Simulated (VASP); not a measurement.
# Zr3TaZn (Pm-3m) in VASP: single point with PBE+D3(BJ)

Aim: the single point of Zr3TaZn with PBE+D3(BJ).

Everything below comes from runs of VASP 6.6.1. Logs are shortened: lines on timing, memory, paths and dates and some standing lists are left out, and cuts for length are marked.

## Step 1: The cell of the first run

It takes space group Pm-3m (No. 221, cubic). The conventional cell has a = 4.907 Å, b = 4.907 Å, c = 4.907 Å, α = 90.00°, β = 90.00°, γ = 90.00°. Within 3.2 Å of Zr (site symmetry 4/mmm) lie 2 Zn at 2.45 Å. Ta (site symmetry m-3m) has 12 Zr at 3.47 Å and 8 Zn at 4.25 Å within 4.6 Å. Zn (site symmetry m-3m) has 6 Zr at 2.45 Å within 3.2 Å.

## Step 2: Single point, PBE+D3(BJ)

File INCAR:

```
  PREC = Accurate
  ENCUT = 500
  EDIFF = 1E-6
  ISMEAR = -4
  SIGMA = 0.1
  LREAL = F
  LASPH = T
  NELM = 120
  ALGO = Normal
  ISIF = 2
  LWAVE = F
  LCHARG = T
  GGA = PE
  IVDW = 12
  LELF = T
  LVHAR = T
  NBANDS = 38
  GGA_COMPAT = F
```

File KPOINTS:

```
regular mesh
0
Gamma
  8 8 8
```

File POSCAR:

```
Zr3TaZn
1.0
    4.9069206362      0.0000000000      0.0000000000
    0.0000000000      4.9069206362      0.0000000000
    0.0000000000      0.0000000000      4.9069206362
Zr Ta Zn
3 1 1
Direct
    0.0000000000      0.5000000000      0.5000000000
    0.5000000000      0.0000000000      0.5000000000
    0.5000000000      0.5000000000      0.0000000000
    0.0000000000      0.0000000000      0.0000000000
    0.5000000000      0.5000000000      0.5000000000
```

Potentials or basis: VASP PAW PBE potentials, release 64 (Zr_sv, Ta_pv, Zn).

Started as:

```
$ cat potpaw_PBE.64/Zr_sv/POTCAR potpaw_PBE.64/Ta_pv/POTCAR potpaw_PBE.64/Zn/POTCAR > POTCAR
$ mpirun -np 1 vasp_std > vasp.out
```

OUTCAR:

```text
PREC = Accurate
   ENCUT = 500
   EDIFF = 1E-6
   ISMEAR = -4
   LREAL = F
   LASPH = T
   NELM = 120
   ISIF = 2
   GGA = PE
   IVDW = 12
 IVDW          = 12

 ion  position               nearest neighbor table
   1  0.000  0.500  0.500-   5 2.45   5 2.45   4 3.47   2 3.47   3 3.47   4 3.47   2 3.47   4 3.47
                             4 3.47   2 3.47   3 3.47   3 3.47   3 3.47   2 3.47
   2  0.500  0.000  0.500-   5 2.45   5 2.45   4 3.47   1 3.47   3 3.47   4 3.47   1 3.47   3 3.47
                             3 3.47   3 3.47   1 3.47   4 3.47   4 3.47   1 3.47
   3  0.500  0.500  0.000-   5 2.45   5 2.45   4 3.47   1 3.47   1 3.47   2 3.47   2 3.47   2 3.47
                             4 3.47   2 3.47   1 3.47   4 3.47   1 3.47   4 3.47
   4  0.000  0.000  0.000-   1 3.47   2 3.47   3 3.47   1 3.47   2 3.47   1 3.47   3 3.47   1 3.47
                             2 3.47   3 3.47   2 3.47   3 3.47
   5  0.500  0.500  0.500-   1 2.45   2 2.45   3 2.45   3 2.45   2 2.45   1 2.45

  LATTYP: Found a simple cubic cell.
 ALAT       =     4.9069206362

  Lattice vectors:

 A1 = (   4.9069206362,   0.0000000000,   0.0000000000)
 A2 = (   0.0000000000,   4.9069206362,   0.0000000000)
 A3 = (   0.0000000000,   0.0000000000,   4.9069206362)

Analysis of symmetry for initial positions (statically):
=====================================================================
 Subroutine PRICEL returns:
 Original cell was already a primitive cell.

 Routine SETGRP: Setting up the symmetry group for a
 simple cubic supercell.

 Subroutine GETGRP returns: Found 48 space group operations
 (whereof 48 operations were pure point group operations)
 out of a pool of 48 trial point group operations.

The static configuration has the point symmetry O_h .

Analysis of symmetry for dynamics (positions and initial velocities):
=====================================================================
 Subroutine PRICEL returns:
 Original cell was already a primitive cell.

 Routine SETGRP: Setting up the symmetry group for a
 simple cubic supercell.

 Subroutine GETGRP returns: Found 48 space group operations
 (whereof 48 operations were pure point group operations)
 out of a pool of 48 trial point group operations.

The dynamic configuration has the point symmetry O_h .

 Subroutine INISYM returns: Found 48 space group operations
 (whereof 48 operations are pure point group operations),
 and found     1 'primitive' translations

[... 102 lines left out ...]
   EDIFF  = 0.1E-05   stopping-criterion for ELM
   LREAL  =      F    real-space projection
   EDIFFG = 0.1E-04   stopping-criterion for IOM
   NSW    =      0    number of steps for IOM
   IBRION =     -1    ionic relax: 0-MD 1-quasi-New 2-CG
   NFREE  =      0    steps in history (QN), initial steepest desc. (CG)
   ISIF   =      2    stress and relaxation
   ISYM   =      2    0-nonsym 1-usesym 2-fastsym
   POTIM  = 0.5000    time-step for ionic-motion
   TEBEG  =    0.0;   TEEND  =   0.0 temperature during run
   PSTRESS=    0.0 pullay stress
   NELECT =      59.0000    total number of electrons
   NUPDOWN=      -1.0000    fix difference up-down
   EMIN   =  10.00;   EMAX   =-10.00  energy-range for DOS
   EFERMI =   0.00;   METHOD = LEGACY
   ISMEAR =    -4;   SIGMA  =   0.10  broadening in eV -4-tet -1-fermi 0-gaus
   EFERMI_NEDOS =   21; number of points for ismear=-14 and -15
   IALGO  =     38    algorithm
   IMIX   =      4    mixing-type and parameters
     AMIX     =   0.40;   BMIX     =  1.00
     AMIX_MAG =   1.60;   BMIX_MAG =  1.00
  volume/ion in A,a.u.               =      23.63       159.46
  Fermi-wavevector in a.u.,A,eV,Ry     =   1.298822  2.454419 22.952210  1.686940
  Thomas-Fermi vector in A             =   2.430126
   LORBIT       =      0    0 simple, 1 ext, 2 COOP (PROOUT), +10 PAW based schemes
   GGA     = PE    functional components
   LHFCALC =     F    Hartree Fock is set to
   AEXX    =    0.0000 exact exchange contribution
   IVDW    =    12    specifies the selected vdW correction
   LEPSILON=     F    determine dielectric tensor
   LRPA    =     F    only Hartree local field effects (RPA)
 non-spin polarized calculation
 Fermi weights with tetrahedron method witout Bloechl corrections
  energy-cutoff  :      500.00
  volume of cell :      118.15
 maximum number of plane-waves:      3028
 NGX is ok and might be reduce to    36

 number of electron      58.9999994 magnetization

 Free energy of the ion-electron system (eV)
  ---------------------------------------------------
  ext. energy  EPLUGINS =         0.00000000
  ---------------------------------------------------
  free energy    TOTEN  =       -33.86166624 eV

  energy without entropy =      -33.86166624  energy(sigma->0) =      -33.86166624

 E-fermi :   5.9355     XC(G=0): -10.7293

 val. band max:        5.9659915150   @ k =   0.3750   0.0000   0.0000
 cond. band min:       5.8636616305   @ k =   0.5000   0.5000   0.0000
 fundamental gap:     -0.1023298845
 Fermi energy:         5.9355178250

 k-point     1 :       0.0000    0.0000    0.0000
  band No.  band energies     occupation
      1     -42.8527      2.00000
      2     -42.7988      2.00000
      3     -42.7988      2.00000
      4     -28.8514      2.00000
      5     -28.8514      2.00000
      6     -28.8514      2.00000
[... 973 lines left out ...]
     37       8.3688      0.00000
     38       8.4618      0.00000

 [... further k-points ...]

------------------------ aborting loop because EDIFF is reached ----------------------------------------

 Edisp (eV)   -2.27175

 E8    (eV) :    -1.1370

  FORCE on cell =-STRESS in cart. coord.  units (eV):
  Direction    XX          YY          ZZ          XY          YZ          ZX
  --------------------------------------------------------------------------------------
  -------------------------------------------------------------------------------------
  Total      -2.21514    -2.21514    -2.21514     0.00000     0.00000    -0.00000
  in kB     -30.03893   -30.03893   -30.03893     0.00000     0.00000    -0.00000
  external pressure =      -30.04 kB  Pullay stress =        0.00 kB

 VOLUME and BASIS-vectors are now :
 -----------------------------------------------------------------------------
  energy-cutoff  :      500.00
  volume of cell :      118.15
      direct lattice vectors                 reciprocal lattice vectors
     4.906920636  0.000000000  0.000000000     0.203793799  0.000000000  0.000000000
     0.000000000  4.906920636  0.000000000     0.000000000  0.203793799  0.000000000
     0.000000000  0.000000000  4.906920636     0.000000000  0.000000000  0.203793799

 POSITION                                       TOTAL-FORCE (eV/Angst)
 -----------------------------------------------------------------------------------
      0.00000      2.45346      2.45346         0.000000      0.000000      0.000000
      2.45346      0.00000      2.45346         0.000000      0.000000      0.000000
      2.45346      2.45346      0.00000         0.000000      0.000000      0.000000
      0.00000      0.00000      0.00000         0.000000      0.000000      0.000000
      2.45346      2.45346      2.45346         0.000000      0.000000      0.000000
 -----------------------------------------------------------------------------------
    total drift:                                0.000000      0.000000      0.000000

  FREE ENERGIE OF THE ION-ELECTRON SYSTEM (eV)
  ---------------------------------------------------
  free  energy   TOTEN  =       -36.1334175617 eV

  energy  without entropy=      -36.1334175617  energy(sigma->0) =      -36.13341756
```

stdout:

```text
POSCAR found type information on POSCAR ZrTaZn
 POSCAR found :  3 types and       5 ions
 scaLAPACK will be used
 LDA part: xc-table for (Slater+PW92), standard interpolation
 POSCAR, INCAR and KPOINTS ok, starting setup
 FFT: planning ... GRIDC
 FFT: planning ... GRID_SOFT
 FFT: planning ... GRID
 WAVECAR not read
 entering main loop
 -----------------------------------------------------------------------------
|                                                                             |
|           W    W    AA    RRRRR   N    N  II  N    N   GGGG   !!!           |
|           W    W   A  A   R    R  NN   N  II  NN   N  G    G  !!!           |
|           W    W  A    A  R    R  N N  N  II  N N  N  G       !!!           |
|           W WW W  AAAAAA  RRRRR   N  N N  II  N  N N  G  GGG   !            |
|           WW  WW  A    A  R   R   N   NN  II  N   NN  G    G                |
|           W    W  A    A  R    R  N    N  II  N    N   GGGG   !!!           |
|                                                                             |
|     Tetrahedron method does not include variations of the Fermi             |
|     occupations, so forces and stress will be inaccurate. We suggest        |
|     using a different smearing scheme ISMEAR = 1 or 2 for metals in         |
|     relaxations.                                                            |
|                                                                             |
 -----------------------------------------------------------------------------
```

It took 2.5 min on 1 thread of Intel Xeon (Emerald Rapids), shared host; peak memory 0.31 GiB.

Results:

```yaml
Free_energy: -36.1334 eV
Pressure: -3.0 GPa
Band_gap_on_the_k_mesh: zero (an odd number of electrons rules out a gap without spin polarisation)
Dispersion_energy_per_atom: -0.454 eV
```

Caveat: three body term missing; the cell stands under tension; spin-orbit coupling is left out, which moves the levels of the heavy elements; tetrahedron occupations give inexact forces and stress in metals.
